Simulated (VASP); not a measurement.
# MgSe (F-43m) in VASP: a series of runs

Aim: see how the results for MgSe move with the level of theory and the settings. Levels: slater exchange, lda correlation. Tasks: single point.

All numbers are computed with VASP 6.6.1; they aren't measurements. Logs are shortened: lines on timing, memory, paths and dates and some standing lists are left out, and cuts for length are marked.

### Step 1. The cell of the first run

Symmetry: F-43m, No. 216, cubic system. Conventional cell: a = 5.990 Å, b = 5.990 Å, c = 5.990 Å, α = 90.00°, β = 90.00°, γ = 90.00°. Within 3.4 Å of Mg (site symmetry -43m) lie 4 Se at 2.59 Å. Within 3.4 Å of Se (site symmetry -43m) lie 4 Mg at 2.59 Å.

### Step 2. Single point, slater exchange, lda correlation

Input file INCAR:

```
PREC = Accurate ; ENCUT = 600
EDIFF = 1E-6 ; ISMEAR = 0
SIGMA = 0.01 ; LREAL = False
LASPH = True ; NELM = 120
ALGO = Normal ; ISIF = 2
LWAVE = False ; LCHARG = False
GGA = LIBXC ; LIBXC1 = LDA_X
LIBXC2 = LDA_C_PW ; NBANDS = 11
GGA_COMPAT = False
```

Input file KPOINTS:

```
Automatic mesh
0
Gamma
  5 5 5
```

Input file POSCAR:

```
MgSe
1.0
    0.0000000000      2.9950869911      2.9950869911
    2.9950869911      0.0000000000      2.9950869911
    2.9950869911      2.9950869911      0.0000000000
Mg Se
1 1
Direct
    0.0000000000      0.0000000000      0.0000000000
    0.2500000000      0.2500000000      0.2500000000
```

Potentials or basis: VASP PAW PBE potentials, release 64 (Mg, Se).

Command:

```bash
$ cat potpaw_PBE.64/Mg/POTCAR potpaw_PBE.64/Se/POTCAR > POTCAR
$ mpirun -np 1 vasp_std > vasp.out
```

OUTCAR:

```text
PREC = Accurate
   ENCUT = 600
   EDIFF = 1E-6
   ISMEAR = 0
   LREAL = False
   LASPH = True
   NELM = 120
   ISIF = 2
   GGA = LIBXC

 ion  position               nearest neighbor table
   1  0.000  0.000  0.000-   2 2.59   2 2.59   2 2.59   2 2.59
   2  0.250  0.250  0.250-   1 2.59   1 2.59   1 2.59   1 2.59

  LATTYP: Found a face centered cubic cell.
 ALAT       =     5.9901739822

  Lattice vectors:

 A1 = (   0.0000000000,   2.9950869911,   2.9950869911)
 A2 = (   2.9950869911,   0.0000000000,   2.9950869911)
 A3 = (   2.9950869911,   2.9950869911,   0.0000000000)

Analysis of symmetry for initial positions (statically):
=====================================================================
 Subroutine PRICEL returns:
 Original cell was already a primitive cell.

 Routine SETGRP: Setting up the symmetry group for a
 face centered cubic supercell.

 Subroutine GETGRP returns: Found 24 space group operations
 (whereof 24 operations were pure point group operations)
 out of a pool of 48 trial point group operations.

The static configuration has the point symmetry T_d .

Analysis of symmetry for dynamics (positions and initial velocities):
=====================================================================
 Subroutine PRICEL returns:
 Original cell was already a primitive cell.

 Routine SETGRP: Setting up the symmetry group for a
 face centered cubic supercell.

 Subroutine GETGRP returns: Found 24 space group operations
 (whereof 24 operations were pure point group operations)
 out of a pool of 48 trial point group operations.

The dynamic configuration has the point symmetry T_d .

 Subroutine INISYM returns: Found 24 space group operations
 (whereof 24 operations are pure point group operations),
 and found     1 'primitive' translations

----------------------------------------------------------------------------------------

                                     Primitive cell

  volume of cell :      53.7351

  direct lattice vectors                    reciprocal lattice vectors
     0.000000000  2.995086991  2.995086991    -0.166940059  0.166940059  0.166940059
     2.995086991  0.000000000  2.995086991     0.166940059 -0.166940059  0.166940059
     2.995086991  2.995086991  0.000000000     0.166940059  0.166940059 -0.166940059

  length of vectors
     4.235692643  4.235692643  4.235692643     0.289148665  0.289148665  0.289148665

  position of ions in fractional coordinates (direct lattice)
     0.000000000  0.000000000  0.000000000
     0.250000000  0.250000000  0.250000000

  ion indices of the primitive-cell ions
   primitive index   ion index
                 1           1
                 2           2

----------------------------------------------------------------------------------------

 KPOINTS: Automatic mesh

Automatic generation of k-mesh.
 Grid dimensions read from file:
 generate k-points for:    5    5    5

 Generating k-lattice:

  Cartesian coordinates                     Fractional coordinates (reciprocal lattice)
    -0.033388012  0.033388012  0.033388012     0.200000000  0.000000000  0.000000000
     0.033388012 -0.033388012  0.033388012     0.000000000  0.200000000  0.000000000
     0.033388012  0.033388012 -0.033388012     0.000000000  0.000000000  0.200000000

  Length of vectors
     0.057829733  0.057829733  0.057829733

  Shift w.r.t. Gamma in fractional coordinates (k-lattice)
     0.000000000  0.000000000  0.000000000

 Subroutine IBZKPT returns following result:
 ===========================================

 Found     10 irreducible k-points:

 Following reciprocal coordinates:
            Coordinates               Weight
  0.000000  0.000000  0.000000      1.000000
  0.200000  0.000000  0.000000      8.000000
  0.400000  0.000000  0.000000      8.000000
  0.200000  0.200000  0.000000      6.000000
  0.400000  0.200000  0.000000     24.000000
 -0.400000  0.200000  0.000000     24.000000
 -0.200000  0.200000  0.000000     12.000000
  0.400000  0.400000  0.000000      6.000000
 -0.400000  0.400000  0.000000     12.000000
 -0.400000  0.400000  0.200000     24.000000
   k-points           NKPTS =     10   k-points in BZ     NKDIM =     10   number of bands    NBANDS=     11
   number of dos      NEDOS =    301   number of ions     NIONS =      2
   total plane-waves  NPLWV =  46656
   dimension x,y,z NGX =    36 NGY =   36 NGZ =   36
   dimension x,y,z NGXF=    72 NGYF=   72 NGZF=   72
   ions per type =               1   1
   NGX,Y,Z   is equivalent  to a cutoff of  14.13, 14.13, 14.13 a.u.
   NGXF,Y,Z  is equivalent  to a cutoff of  28.26, 28.26, 28.26 a.u.
 SYSTEM =  unknown system
   PREC   = accura    normal or accurate (medium, high low for compatibility)
   ISTART =      0    job   : 0-new  1-cont  2-samecut
   ICHARG =      2    charge: 1-file 2-atom 10-const
   ISPIN  =      1    spin polarized calculation?
   LNONCOLLINEAR =      F non collinear calculations
   LSORBIT =      F    spin-orbit coupling
   LASPH  =      T    aspherical Exc in radial PAW
   ENCUT  =  600.0 eV  44.10 Ry    6.64 a.u.   8.46  8.46  8.46*2*pi/ulx,y,z
   NELM   =    120;   NELMIN=  2; NELMDL= -5     # of ELM steps
   EDIFF  = 0.1E-05   stopping-criterion for ELM
   LREAL  =      F    real-space projection
[... 7 lines left out ...]
   TEBEG  =    0.0;   TEEND  =   0.0 temperature during run
   PSTRESS=    0.0 pullay stress
   NELECT =       8.0000    total number of electrons
   NUPDOWN=      -1.0000    fix difference up-down
   EMIN   =  10.00;   EMAX   =-10.00  energy-range for DOS
   EFERMI =   0.00;   METHOD = LEGACY
   ISMEAR =     0;   SIGMA  =   0.01  broadening in eV -4-tet -1-fermi 0-gaus
   EFERMI_NEDOS =   21; number of points for ismear=-14 and -15
   IALGO  =     38    algorithm
   IMIX   =      4    mixing-type and parameters
     AMIX     =   0.40;   BMIX     =  1.00
     AMIX_MAG =   1.60;   BMIX_MAG =  1.00
  volume/ion in A,a.u.               =      26.87       181.31
  Fermi-wavevector in a.u.,A,eV,Ry     =   0.867665  1.639649 10.243044  0.752842
  Thomas-Fermi vector in A             =   1.986232
   LORBIT       =      0    0 simple, 1 ext, 2 COOP (PROOUT), +10 PAW based schemes
   GGA     = LIBXC    functional components
   LHFCALC =     F    Hartree Fock is set to
   AEXX    =    0.0000 exact exchange contribution
   IVDW    =     0    specifies the selected vdW correction
   LEPSILON=     F    determine dielectric tensor
   LRPA    =     F    only Hartree local field effects (RPA)
 non-spin polarized calculation
 Gauss-broadening in eV      SIGMA  =   0.01
  energy-cutoff  :      600.00
  volume of cell :       53.74
 maximum number of plane-waves:      1807
 NGX is ok and might be reduce to    36
   NGX = 17   NGY = 17   NGZ = 17

 number of electron       8.0000000 magnetization

 Free energy of the ion-electron system (eV)
  ---------------------------------------------------
  ext. energy  EPLUGINS =         0.00000000
  ---------------------------------------------------
  free energy    TOTEN  =        -8.40655541 eV

  energy without entropy =       -8.40655541  energy(sigma->0) =       -8.40655541

 E-fermi :   0.4255     XC(G=0):  -8.4211

 val. band max:        0.3074378130   @ k =   0.0000   0.0000   0.0000
 cond. band min:       2.6030100180   @ k =   0.0000   0.0000   0.0000
 fundamental gap:      2.2955722050
 Fermi energy:         0.4254627554

 k-point     1 :       0.0000    0.0000    0.0000
  band No.  band energies     occupation
      1     -11.2946      2.00000
      2       0.3074      2.00000
      3       0.3074      2.00000
      4       0.3074      2.00000
      5       2.6030      0.00000
      6       7.2494      0.00000
      7       7.2494      0.00000
      8       7.2494      0.00000
      9      10.4977      0.00000
     10      10.4977      0.00000
     11      11.5428      0.00000

 k-point     2 :       0.2000    0.0000    0.0000
  band No.  band energies     occupation
      1     -11.1270      2.00000
      2      -1.2192      2.00000
      3       0.1706      2.00000
      4       0.1706      2.00000
      5       3.9477      0.00000
      6       7.0543      0.00000
      7       7.5335      0.00000
      8       7.5335      0.00000
      9       9.7488      0.00000
     10       9.7488      0.00000
     11      11.1436      0.00000

 k-point     3 :       0.4000    0.0000    0.0000
  band No.  band energies     occupation
      1     -10.8230      2.00000
      2      -2.6710      2.00000
      3      -0.0242      2.00000
      4      -0.0242      2.00000
      5       4.2890      0.00000
      6       7.1852      0.00000
      7       7.1852      0.00000
      8       8.0411      0.00000
      9      10.9723      0.00000
     10      11.4408      0.00000
     11      11.4408      0.00000

 k-point     4 :       0.2000    0.2000    0.0000
  band No.  band energies     occupation
      1     -11.0716      2.00000
      2      -1.1927      2.00000
      3      -0.1320      2.00000
      4      -0.1320      2.00000
      5       4.4686      0.00000
      6       6.0609      0.00000
      7       7.9838      0.00000
      8       8.2850      0.00000
      9       8.2850      0.00000
     10      11.1336      0.00000
     11      13.6581      0.00000
[... 43 lines left out ...]
 k-point     8 :       0.4000    0.4000    0.0000
  band No.  band energies     occupation
      1     -10.6691      2.00000
      2      -2.4447      2.00000
      3      -0.7024      2.00000
      4      -0.7024      2.00000
      5       3.8511      0.00000
      6       5.1508      0.00000
      7       9.6426      0.00000
      8      10.4921      0.00000
      9      10.4921      0.00000
     10      13.0125      0.00000
     11      14.5354      0.00000

 k-point     9 :      -0.4000    0.4000    0.0000
  band No.  band energies     occupation
      1     -10.5973      2.00000
      2      -2.4122      2.00000
      3      -1.4190      2.00000
      4      -0.6405      2.00000
      5       4.2188      0.00000
      6       6.0152      0.00000
      7       9.4995      0.00000
      8       9.9386      0.00000
      9       9.9561      0.00000
     10      11.9874      0.00000
     11      14.5800      0.00000

 k-point    10 :      -0.4000    0.4000    0.2000
  band No.  band energies     occupation
      1     -10.6369      2.00000
      2      -2.2871      2.00000
      3      -1.3915      2.00000
      4      -0.7507      2.00000
      5       5.2899      0.00000
      6       6.6214      0.00000
      7       7.1111      0.00000
      8       9.2936      0.00000
      9      10.5958      0.00000
     10      11.7864      0.00000
     11      14.5895      0.00000

------------------------ aborting loop because EDIFF is reached ----------------------------------------

  FORCE on cell =-STRESS in cart. coord.  units (eV):
  Direction    XX          YY          ZZ          XY          YZ          ZX
  --------------------------------------------------------------------------------------
  -------------------------------------------------------------------------------------
  Total       -0.8636566     -0.8636566     -0.8636566     -0.0000000     -0.0000000      0.0000000
  in kB      -25.7509570    -25.7509570    -25.7509570     -0.0000000     -0.0000000      0.0000000
  external PRESSURE =     -25.7509570 kB  Pullay stress =       0.0000000 kB

 VOLUME and BASIS-vectors are now :
 -----------------------------------------------------------------------------
  energy-cutoff  :      600.00
  volume of cell :       53.74
      direct lattice vectors                 reciprocal lattice vectors
     0.000000000  2.995086991  2.995086991    -0.166940059  0.166940059  0.166940059
     2.995086991  0.000000000  2.995086991     0.166940059 -0.166940059  0.166940059
     2.995086991  2.995086991  0.000000000     0.166940059  0.166940059 -0.166940059

 POSITION                                       TOTAL-FORCE (eV/Angst)
 -----------------------------------------------------------------------------------
      0.00000      0.00000      0.00000         0.000000      0.000000      0.000000
      1.49754      1.49754      1.49754        -0.000000     -0.000000     -0.000000
 -----------------------------------------------------------------------------------
    total drift:                                0.000000      0.000000      0.000000

  FREE ENERGIE OF THE ION-ELECTRON SYSTEM (eV)
  ---------------------------------------------------
  free  energy   TOTEN  =        -8.4065554076 eV

  energy  without entropy=       -8.4065554076  energy(sigma->0) =       -8.40655541
```

It took 9.6 s on 1 thread of AMD EPYC 7R13 (Zen 3), shared host; peak memory 0.17 GiB.

What came out:

* Free energy: -8.4066 eV
* Pressure: -2.6 GPa
* Band gap on the k mesh: 2.30 eV

Levels at points of the mesh, in eV from the valence-band top:
```
           k point  band 1  band 2  band 3  band 4  band 5  band 6  band 7  band 8  band 9
(0.00, 0.00, 0.00)  -11.60    0.00    0.00    0.00    2.30    6.94    6.94    6.94   10.19
```

Caveat: the PAW data sets were made with another functional, which shifts forces and pressure a little.

### Step 3. Single point, slater exchange, lda correlation

This run uses another cell than the first one, of 27.57 Å³/atom.

Input file INCAR:

```
PREC = Accurate
ENCUT = 600
EDIFF = 1E-6
ISMEAR = 0
SIGMA = 0.01
LREAL = False
LASPH = True
NELM = 120
ALGO = Normal
ISIF = 2
LWAVE = False
LCHARG = False
GGA = LIBXC
LIBXC1 = LDA_X
LIBXC2 = LDA_C_PW
NBANDS = 11
GGA_COMPAT = False
```

KPOINTS is that of step 2.

Input file POSCAR:

```
MgSe
1.0
    0.0000000000      3.0207971498      3.0207971498
    3.0207971498      0.0000000000      3.0207971498
    3.0207971498      3.0207971498      0.0000000000
Mg Se
1 1
Direct
    0.0000000000      0.0000000000      0.0000000000
    0.2500000000      0.2500000000      0.2500000000
```

Potentials or basis: VASP PAW PBE potentials, release 64 (Mg, Se).

Command:

```bash
$ cat potpaw_PBE.64/Mg/POTCAR potpaw_PBE.64/Se/POTCAR > POTCAR
$ mpirun -np 1 vasp_std > vasp.out
```

Run time: 8.3 s. Hardware: 1 thread of AMD EPYC 7R13 (Zen 3), shared host; peak memory 0.17 GiB.

Results (log left out):

```yaml
Free_energy: -8.3798 eV
Pressure: -3.6 GPa
Band_gap_on_the_k_mesh: 2.19 eV
```

Levels at points of the mesh, in eV from the valence-band top:
```
           k point  band 2  band 3  band 4  band 5  band 6  band 7
(0.00, 0.00, 0.00)    0.00    0.00    0.00    2.19    6.88    6.88
```

Caveat: the cell stands under tension; the PAW data sets were made with another functional, which shifts forces and pressure a little.

(Part 1 of 2 ends here.)
